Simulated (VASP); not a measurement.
# SrBrCl in VASP: a series of runs

The runs below take SrBrCl through single point, with PBE+D3(BJ).

Program: VASP 6.6.1. These are calculated values, not measurements. Logs are shortened: lines on timing, memory, paths and dates and some standing lists are left out, and cuts for length are marked.

## (1) The cell of the first run

The cell holds a slab with vacuum, 3 atoms: a = 3.923 Å, b = 3.923 Å, c = 32.000 Å, α = 90.00°, β = 90.00°, γ = 120.00°.

## (2) Single point, PBE+D3(BJ)

Contents of INCAR:

```
SYSTEM = SrBrCl
ALGO = Normal
DIPOL = 0.5 0.5 0.500
EDIFF = 1E-6
ENCUT = 400
GGA = PE
GGA_COMPAT = .FALSE.
IDIPOL = 3
ISIF = 2
ISMEAR = 0
IVDW = 12
LASPH = .TRUE.
LCHARG = .FALSE.
LDIPOL = .TRUE.
LREAL = .FALSE.
LWAVE = .FALSE.
NBANDS = 19
NELM = 120
NELMDL = -8
PREC = Accurate
SIGMA = 0.1
```

Contents of KPOINTS:

```
k-points
0
G
  6 6 1
  0 0 0
```

Contents of POSCAR:

```
SrBrCl
1.0
    3.9226412000      0.0000000000      0.0000000000
   -1.9613206000      3.3971069291      0.0000000000
    0.0000000000      0.0000000000     32.0000000000
Sr Cl Br
1 1 1
Direct
    0.0000000000      0.0000000000      0.5000000000
    0.3333333333      0.6666666667      0.5575415788
    0.3333333333      0.6666666667      0.4424584212
```

Potentials or basis: VASP PAW PBE potentials, release 64 (Sr_sv, Cl, Br).

Started as:

```
cat potpaw_PBE.64/Sr_sv/POTCAR potpaw_PBE.64/Cl/POTCAR potpaw_PBE.64/Br/POTCAR > POTCAR
mpirun -np 1 vasp_std > vasp.out
```

OUTCAR:

```text
SYSTEM = SrBrCl
   EDIFF = 1E-6
   ENCUT = 400
   GGA = PE
   ISIF = 2
   ISMEAR = 0
   IVDW = 12
   LASPH = .TRUE.
   LREAL = .FALSE.
   NELM = 120
   NELMDL = -8
   PREC = Accurate
 IVDW          = 12

 ion  position               nearest neighbor table
   1  0.000  0.000  0.500-   2 2.92   3 2.92   2 2.92   3 2.92   2 2.92   3 2.92
   2  0.333  0.667  0.558-   1 2.92   1 2.92   1 2.92
   3  0.333  0.667  0.442-   1 2.92   1 2.92   1 2.92

  LATTYP: Found a hexagonal cell.
 ALAT       =     3.9226412000
 C/A-ratio  =     8.1577688013

  Lattice vectors:

 A1 = (   3.9226412000,   0.0000000000,   0.0000000000)
 A2 = (  -1.9613206000,   3.3971069291,   0.0000000000)
 A3 = (   0.0000000000,   0.0000000000,  32.0000000000)

Analysis of symmetry for initial positions (statically):
=====================================================================
 Subroutine PRICEL returns:
 Original cell was already a primitive cell.

 Routine SETGRP: Setting up the symmetry group for a
 hexagonal supercell.

 Subroutine GETGRP returns: Found  6 space group operations
 (whereof  6 operations were pure point group operations)
 out of a pool of 24 trial point group operations.

The static configuration has the point symmetry C_3v.

Analysis of symmetry for dynamics (positions and initial velocities):
=====================================================================
 Subroutine PRICEL returns:
 Original cell was already a primitive cell.

 Routine SETGRP: Setting up the symmetry group for a
 hexagonal supercell.

 Subroutine GETGRP returns: Found  6 space group operations
 (whereof  6 operations were pure point group operations)
 out of a pool of 24 trial point group operations.

The dynamic configuration has the point symmetry C_3v.

 Subroutine INISYM returns: Found  6 space group operations
 (whereof  6 operations are pure point group operations),
 and found     1 'primitive' translations

----------------------------------------------------------------------------------------

                                     Primitive cell

  volume of cell :     426.4202

  direct lattice vectors                    reciprocal lattice vectors
     3.922641200  0.000000000  0.000000000     0.254930275  0.147184063  0.000000000
    -1.961320600  3.397106929  0.000000000     0.000000000  0.294368126  0.000000000
     0.000000000  0.000000000 32.000000000     0.000000000  0.000000000  0.031250000

  length of vectors
     3.922641200  3.922641200 32.000000000     0.294368126  0.294368126  0.031250000

  position of ions in fractional coordinates (direct lattice)
     0.000000000  0.000000000  0.500000000
     0.333333333  0.666666667  0.557541579
     0.333333333  0.666666667  0.442458421

  ion indices of the primitive-cell ions
   primitive index   ion index
                 1           1
                 2           2
                 3           3

----------------------------------------------------------------------------------------

 KPOINTS: k-points

Automatic generation of k-mesh.
 Grid dimensions read from file:
 generate k-points for:    6    6    1

 Generating k-lattice:

  Cartesian coordinates                     Fractional coordinates (reciprocal lattice)
     0.042488379  0.024530677  0.000000000     0.166666667 -0.000000000  0.000000000
     0.000000000  0.049061354  0.000000000     0.000000000  0.166666667  0.000000000
     0.000000000  0.000000000  0.031250000     0.000000000  0.000000000  1.000000000

  Length of vectors
     0.049061354  0.049061354  0.031250000

  Shift w.r.t. Gamma in fractional coordinates (k-lattice)
     0.000000000  0.000000000  0.000000000

 Subroutine IBZKPT returns following result:
 ===========================================

 Found      7 irreducible k-points:

 Following reciprocal coordinates:
            Coordinates               Weight
  0.000000  0.000000  0.000000      1.000000
  0.166667  0.000000  0.000000      6.000000
  0.333333  0.000000  0.000000      6.000000
  0.500000  0.000000  0.000000      3.000000
  0.166667  0.166667  0.000000      6.000000
  0.333333  0.166667  0.000000     12.000000
  0.333333  0.333333  0.000000      2.000000
   k-points           NKPTS =      7   k-points in BZ     NKDIM =      7   number of bands    NBANDS=     19
   number of dos      NEDOS =    301   number of ions     NIONS =      3
   total plane-waves  NPLWV = 164640
   dimension x,y,z NGX =    28 NGY =   28 NGZ =  210
   dimension x,y,z NGXF=    56 NGYF=   56 NGZF=  420
   ions per type =               1   1   1
   NGX,Y,Z   is equivalent  to a cutoff of  11.87, 11.87, 10.91 a.u.
   NGXF,Y,Z  is equivalent  to a cutoff of  23.73, 23.73, 21.82 a.u.
 SYSTEM =  SrBrCl
   PREC   = accura    normal or accurate (medium, high low for compatibility)
   ISTART =      0    job   : 0-new  1-cont  2-samecut
   ICHARG =      2    charge: 1-file 2-atom 10-const
   ISPIN  =      1    spin polarized calculation?
   LNONCOLLINEAR =      F non collinear calculations
   LSORBIT =      F    spin-orbit coupling
   LASPH  =      T    aspherical Exc in radial PAW
   ENCUT  =  400.0 eV  29.40 Ry    5.42 a.u.   6.40  6.40 52.18*2*pi/ulx,y,z
   NELM   =    120;   NELMIN=  2; NELMDL= -8     # of ELM steps
   EDIFF  = 0.1E-05   stopping-criterion for ELM
   LREAL  =      F    real-space projection
   EDIFFG = 0.1E-04   stopping-criterion for IOM
   NSW    =      0    number of steps for IOM
   IBRION =     -1    ionic relax: 0-MD 1-quasi-New 2-CG
   NFREE  =      0    steps in history (QN), initial steepest desc. (CG)
   ISIF   =      2    stress and relaxation
   ISYM   =      2    0-nonsym 1-usesym 2-fastsym
   POTIM  = 0.5000    time-step for ionic-motion
   TEBEG  =    0.0;   TEEND  =   0.0 temperature during run
   PSTRESS=    0.0 pullay stress
   NELECT =      24.0000    total number of electrons
   NUPDOWN=      -1.0000    fix difference up-down
   EMIN   =  10.00;   EMAX   =-10.00  energy-range for DOS
   EFERMI =   0.00;   METHOD = LEGACY
   ISMEAR =     0;   SIGMA  =   0.10  broadening in eV -4-tet -1-fermi 0-gaus
   EFERMI_NEDOS =   21; number of points for ismear=-14 and -15
   IALGO  =     38    algorithm
   IMIX   =      4    mixing-type and parameters
     AMIX     =   0.40;   BMIX     =  1.00
     AMIX_MAG =   1.60;   BMIX_MAG =  1.00
  volume/ion in A,a.u.               =     142.14       959.21
  Fermi-wavevector in a.u.,A,eV,Ry     =   0.627383  1.185582  5.355379  0.393609
  Thomas-Fermi vector in A             =   1.688963
   LORBIT       =      0    0 simple, 1 ext, 2 COOP (PROOUT), +10 PAW based schemes
   GGA     = PE    functional components
   LHFCALC =     F    Hartree Fock is set to
   AEXX    =    0.0000 exact exchange contribution
   IVDW    =    12    specifies the selected vdW correction
   LEPSILON=     F    determine dielectric tensor
   LRPA    =     F    only Hartree local field effects (RPA)
 non-spin polarized calculation
 Gauss-broadening in eV      SIGMA  =   0.10
  energy-cutoff  :      400.00
  volume of cell :      426.42
 maximum number of plane-waves:      7801
 NGX is ok and might be reduce to    28
   NGX = 13   NGY = 13   NGZ =105

 number of electron      23.9999996 magnetization

 dipolmoment           0.000000      0.000000      0.062512 electrons x Angstroem

 Free energy of the ion-electron system (eV)
  ---------------------------------------------------
  ext. energy  EPLUGINS =         0.00000000
  ---------------------------------------------------
  free energy    TOTEN  =       -11.19021970 eV

  energy without entropy =      -11.19021970  energy(sigma->0) =      -11.19021970

 E-fermi :  -6.0052     XC(G=0):  -2.0433

 val. band max:       -6.4539714648   @ k =   0.0000   0.0000   0.0000
 cond. band min:      -1.9397378375   @ k =   0.5000   0.0000   0.0000
 fundamental gap:      4.5142336273
 Fermi energy:        -6.0051614275

 k-point     1 :       0.0000    0.0000    0.0000
  band No.  band energies     occupation
      1     -39.1713      2.00000
      2     -21.5606      2.00000
      3     -21.1301      2.00000
      4     -21.1301      2.00000
      5     -19.1932      2.00000
      6     -18.4420      2.00000
      7      -8.3449      2.00000
      8      -6.7289      2.00000
      9      -6.6166      2.00000
     10      -6.6166      2.00000
     11      -6.4540      2.00000
     12      -6.4540      2.00000
     13      -1.5146      0.00000
     14      -0.3169      0.00000
     15       0.1927      0.00000
     16       0.1927      0.00000
     17       0.7669      0.00000
     18       1.2230      0.00000
     19       1.2230      0.00000

 k-point     2 :       0.1667    0.0000    0.0000
  band No.  band energies     occupation
      1     -39.1625      2.00000
      2     -21.4839      2.00000
      3     -21.3100      2.00000
      4     -21.1550      2.00000
      5     -19.0298      2.00000
      6     -18.4985      2.00000
      7      -8.1464      2.00000
      8      -7.1609      2.00000
      9      -6.9684      2.00000
     10      -6.6181      2.00000
     11      -6.6020      2.00000
     12      -6.5710      2.00000
     13      -1.4801      0.00000
     14       0.0436      0.00000
     15       0.3561      0.00000
     16       0.5432      0.00000
     17       0.6580      0.00000
     18       1.4734      0.00000
     19       1.5538      0.00000

 k-point     3 :       0.3333    0.0000    0.0000
  band No.  band energies     occupation
      1     -39.1448      2.00000
      2     -21.6412      2.00000
      3     -21.2789      2.00000
      4     -21.2043      2.00000
      5     -18.8223      2.00000
      6     -18.5675      2.00000
      7      -8.0648      2.00000
      8      -7.7238      2.00000
      9      -7.4483      2.00000
     10      -6.8759      2.00000
     11      -6.6928      2.00000
     12      -6.6286      2.00000
     13      -1.8336      0.00000
     14       0.6466      0.00000
     15       0.9459      0.00000
     16       1.6085      0.00000
     17       1.6740      0.00000
     18       2.0879      0.00000
     19       2.4374      0.00000

 k-point     4 :       0.5000    0.0000    0.0000
  band No.  band energies     occupation
      1     -39.1359      2.00000
      2     -21.7750      2.00000
      3     -21.2287      2.00000
      4     -21.1774      2.00000
      5     -18.8319      2.00000
      6     -18.5170      2.00000
      7      -8.3777      2.00000
      8      -7.7594      2.00000
      9      -7.5157      2.00000
     10      -6.9999      2.00000
     11      -6.7338      2.00000
     12      -6.6411      2.00000
     13      -1.9397      0.00000
     14       0.7804      0.00000
     15       1.7541      0.00000
     16       2.2778      0.00000
     17       2.3608      0.00000
     18       2.6122      0.00000
     19       2.7689      0.00000

 k-point     5 :       0.1667    0.1667    0.0000
  band No.  band energies     occupation
      1     -39.1492      2.00000
      2     -21.5495      2.00000
      3     -21.3244      2.00000
      4     -21.2193      2.00000
      5     -18.8490      2.00000
      6     -18.5639      2.00000
      7      -7.8683      2.00000
      8      -7.7177      2.00000
      9      -7.2975      2.00000
     10      -6.9805      2.00000
     11      -6.7258      2.00000
     12      -6.5726      2.00000
     13      -1.6390      0.00000
     14       0.2934      0.00000
     15       0.8454      0.00000
     16       1.2918      0.00000
     17       1.6081      0.00000
     18       1.7587      0.00000
     19       2.2244      0.00000

 k-point     6 :       0.3333    0.1667    0.0000
  band No.  band energies     occupation
      1     -39.1359      2.00000
      2     -21.7175      2.00000
      3     -21.3000      2.00000
      4     -21.1782      2.00000
      5     -18.8266      2.00000
      6     -18.5091      2.00000
      7      -8.1503      2.00000
      8      -7.7163      2.00000
      9      -7.5590      2.00000
     10      -7.1071      2.00000
     11      -6.9184      2.00000
     12      -6.7054      2.00000
     13      -1.6368      0.00000
     14       1.0450      0.00000
     15       1.2879      0.00000
     16       1.8654      0.00000
     17       2.1626      0.00000
     18       2.8685      0.00000
     19       3.1351      0.00000

 k-point     7 :       0.3333    0.3333    0.0000
  band No.  band energies     occupation
      1     -39.1315      2.00000
      2     -21.7041      2.00000
      3     -21.4039      2.00000
      4     -21.1252      2.00000
      5     -18.8516      2.00000
      6     -18.4552      2.00000
      7      -7.9999      2.00000
      8      -7.7904      2.00000
      9      -7.5114      2.00000
     10      -7.4026      2.00000
     11      -7.0773      2.00000
     12      -6.7909      2.00000
     13      -1.2085      0.00000
     14       1.1124      0.00000
     15       1.4716      0.00000
     16       1.5892      0.00000
     17       2.4371      0.00000
     18       3.2362      0.00000
     19       3.6111      0.00000

------------------------ aborting loop because EDIFF is reached ----------------------------------------

 vacuum level on the upper side and lower side of the slab       (xc-potential included)         0.410        -0.423

 Edisp (eV)   -0.51700

 E8    (eV) :    -0.2434

  FORCE on cell =-STRESS in cart. coord.  units (eV):
  Direction    XX          YY          ZZ          XY          YZ          ZX
  --------------------------------------------------------------------------------------
  -------------------------------------------------------------------------------------
  Total       2.85902     2.85902    -0.07737    -0.00000     0.00000     0.00000
  in kB      10.74213    10.74213    -0.29071    -0.00000     0.00000     0.00000
  external pressure =        7.06 kB  Pullay stress =        0.00 kB

 VOLUME and BASIS-vectors are now :
 -----------------------------------------------------------------------------
  energy-cutoff  :      400.00
  volume of cell :      426.42
      direct lattice vectors                 reciprocal lattice vectors
     3.922641200  0.000000000  0.000000000     0.254930275  0.147184063  0.000000000
    -1.961320600  3.397106929  0.000000000     0.000000000  0.294368126  0.000000000
     0.000000000  0.000000000 32.000000000     0.000000000  0.000000000  0.031250000

 POSITION                                       TOTAL-FORCE (eV/Angst)
 -----------------------------------------------------------------------------------
      0.00000      0.00000     16.00000         0.000000     -0.000000      1.206934
     -0.00000      2.26474     17.84133         0.000000     -0.000000     -0.613497
     -0.00000      2.26474     14.15867        -0.000000      0.000000     -0.593437
 -----------------------------------------------------------------------------------
    total drift:                                0.000000     -0.000000     -0.000050

  FREE ENERGIE OF THE ION-ELECTRON SYSTEM (eV)
  ---------------------------------------------------
  free  energy   TOTEN  =       -11.7072157828 eV

  energy  without entropy=      -11.7072157828  energy(sigma->0) =      -11.70721578

 vacuum level on the upper side and lower side of the slab         2.039         1.190
```

It took 2.7 min on 1 thread of Intel Xeon 8259CL, shared host; peak memory 0.44 GiB.

What came out:

- Free energy: -11.7072 eV
- Largest force: 1.207 eV/Å
- Band gap on the k mesh: 4.51 eV (least direct gap 4.70 eV)
- Dispersion energy per atom: -0.172 eV

Forces in eV/Å, atoms in the order of the input:
```
Sr   0.000  0.000  1.207
Cl   0.000  0.000 -0.613
Br   0.000  0.000 -0.593
```

## (3) Single point, PBE+D3(BJ)

This run uses another cell than the first one.

Contents of INCAR:

```
SYSTEM = SrBrCl
PREC = Accurate
ENCUT = 400
EDIFF = 1E-6
ISMEAR = 0
SIGMA = 0.1
LREAL = .False.
LASPH = .True.
NELM = 120
ALGO = Normal
ISIF = 2
LWAVE = .False.
LCHARG = .False.
LDIPOL = .True.
IDIPOL = 3
DIPOL = 0.5 0.5 0.500
GGA = PE
IVDW = 12
NBANDS = 19
GGA_COMPAT = .False.
NELMDL = -8
```

Contents of KPOINTS:

```
regular mesh
0
Gamma
  6 6 1
  0 0 0
```

Contents of POSCAR:

```
SrBrCl
1.0
    4.2384071669      0.0000000000      0.0000000000
   -2.1192035835      3.6705682782      0.0000000000
    0.0000000000      0.0000000000     32.0000000000
Sr Cl Br
1 1 1
Direct
    0.0000000000      0.0000000000      0.5024337628
    0.3333333333      0.6666666667      0.5529507525
    0.3333333333      0.6666666667      0.4446154847
```

Potentials or basis: VASP PAW PBE potentials, release 64 (Sr_sv, Cl, Br).

Started as:

```
cat potpaw_PBE.64/Sr_sv/POTCAR potpaw_PBE.64/Cl/POTCAR potpaw_PBE.64/Br/POTCAR > POTCAR
mpirun -np 1 vasp_std > vasp.out
```

It took 2.7 min on 1 thread of Intel Xeon 8259CL, shared host; peak memory 0.4 GiB.

The run converged. Its results:

- Free energy: -11.9964 eV
- Largest force: 0.026 eV/Å
- Band gap on the k mesh: 4.68 eV (least direct gap 4.70 eV)
- Dispersion energy per atom: -0.147 eV

Forces on the atoms (eV/Å):
```
Sr   0.000  0.000  0.012
Cl   0.000  0.000  0.014
Br   0.000  0.000 -0.026
```

Levels at points of the mesh, in eV from the valence-band top:
```tsv
k point	band 9	band 10	band 11	band 12	band 13	band 14	band 15	band 16
(0.00, 0.00, 0.00)	-1.05	-0.06	-0.02	-0.02	4.75	6.12	6.54	6.54
(0.50, 0.00, 0.00)	-1.14	-1.11	-0.25	-0.02	4.68	6.91	7.61	8.03
```

## (4) Single point, PBE+D3(BJ)

This run uses another cell than the first one.

Contents of INCAR:

```
PREC     = Accurate       # precision mode
ENCUT    = 400            # plane-wave cutoff, eV
EDIFF    = 1E-6           # SCF threshold, eV
ISMEAR   = 0              # smearing method
SIGMA    = 0.02           # smearing width, eV
LREAL    = False          # projectors in reciprocal space
LASPH    = True           # aspherical terms in the spheres
NELM     = 120            # most SCF steps
ALGO     = Normal         # electronic algorithm
ISIF     = 2              # what is computed and relaxed
LWAVE    = False          # write WAVECAR
LCHARG   = False          # write CHGCAR
LDIPOL   = True         
IDIPOL   = 3            
DIPOL    = 0.5 0.5 0.500
GGA      = PE             # functional
IVDW     = 12             # dispersion correction
NBANDS   = 19             # bands
GGA_COMPAT= False        
NELMDL   = -8
```

Contents of KPOINTS:

```
Automatic mesh
0
Gamma
  6 6 1
```

Contents of POSCAR:

```
SrBrCl
1.0
    4.2396163994      0.0000000000      0.0000000000
   -2.1198081997      3.6716155041      0.0000000000
    0.0000000000      0.0000000000     32.0000000000
Sr Cl Br
1 1 1
Direct
    0.0000000000      0.0000000000      0.5024728698
    0.3333333333      0.6666666667      0.5529103289
    0.3333333333      0.6666666667      0.4446168014
```

Started as:

```
cat potpaw_PBE.64/Sr_sv/POTCAR potpaw_PBE.64/Cl/POTCAR potpaw_PBE.64/Br/POTCAR > POTCAR
mpirun -np 1 vasp_std > vasp.out
```

Wall time 2.7 min (1 thread of Intel Xeon 8259CL, shared host); peak memory 0.41 GiB.

Results (log left out):

```yaml
Free_energy: -11.9964 eV
Largest_force: 0.023 eV/Å
Band_gap_on_the_k_mesh: 4.68 eV (least direct gap 4.69 eV)
Dispersion_energy_per_atom: -0.147 eV
```

Forces in eV/Å, atoms in the order of the input:
```
Sr   0.000  0.000 -0.003
Cl   0.000  0.000  0.023
Br   0.000  0.000 -0.020
```

Levels at points of the mesh, in eV from the valence-band top:
| k point | band 10 | band 11 | band 12 | band 13 | band 14 | band 15 |
| --- | --- | --- | --- | --- | --- | --- |
| (0.00, 0.00, 0.00) | -0.06 | -0.02 | -0.02 | 4.74 | 6.12 | 6.53 |
| (0.50, 0.00, 0.00) | -1.11 | -0.25 | -0.02 | 4.68 | 6.91 | 7.60 |

(Part 1 of 2 ends here.)
